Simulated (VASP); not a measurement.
ZnS:

```xyz
4
Lattice="3.8110 0.0000 0.0000 -1.9055 3.3004 0.0000 0.0000 0.0000 6.2340" Properties=species:S:1:pos:R:3 pbc="T T T"
Zn    1.9055    1.1001    3.1170
Zn    0.0000    2.2003    0.0000
S     1.9055    1.1001    5.5171
S     0.0000    2.2003    2.4001
```

Program: VASP 6.6.1. Alike in all runs: task single point; potentials or basis VASP PAW PBE potentials, release 64 (Zn, S); no spin polarisation; cell as given; cutoff (eV) 520.

Q: Order these runs on this cell by their band gap on the k mesh, lowest first.
A. level PBE0; k mesh 6 × 6 × 4; smearing gaussian 0.01 eV; grid for exact exchange (PRECFOCK) Normal; share of exact exchange 0.25
B. level PBE; k mesh 8 × 8 × 5; smearing gaussian 0.1 eV
C. level PBE-based screened hybrid with 25 % exact exchange; k mesh 5 × 5 × 3; smearing fermi-dirac 0.05 eV; grid for exact exchange (PRECFOCK) Normal; share of exact exchange 0.25; screening parameter 0.3 1/Å
D. level HSE06; k mesh 6 × 6 × 4; smearing gaussian 0.01 eV; grid for exact exchange (PRECFOCK) Normal; share of exact exchange 0.25; screening parameter 0.2079 1/Å

A: B (2.25 eV), C (3.25 eV), D (3.46 eV), A (4.13 eV).

Timing: 4 timed runs behind this (inputs of 4 atoms) needed 21 s to 72 min of wall time each, on 1 to 4 MPI ranks of Intel Xeon 6975P-C (Granite Rapids) or Intel Xeon Platinum 8375C (Ice Lake). Among them: PBE single point, 21 s on one MPI rank; HSE06 single point, 40 min on 4 MPI ranks. Each time covers all that its run computed. The hosts were shared, so the times are rough.
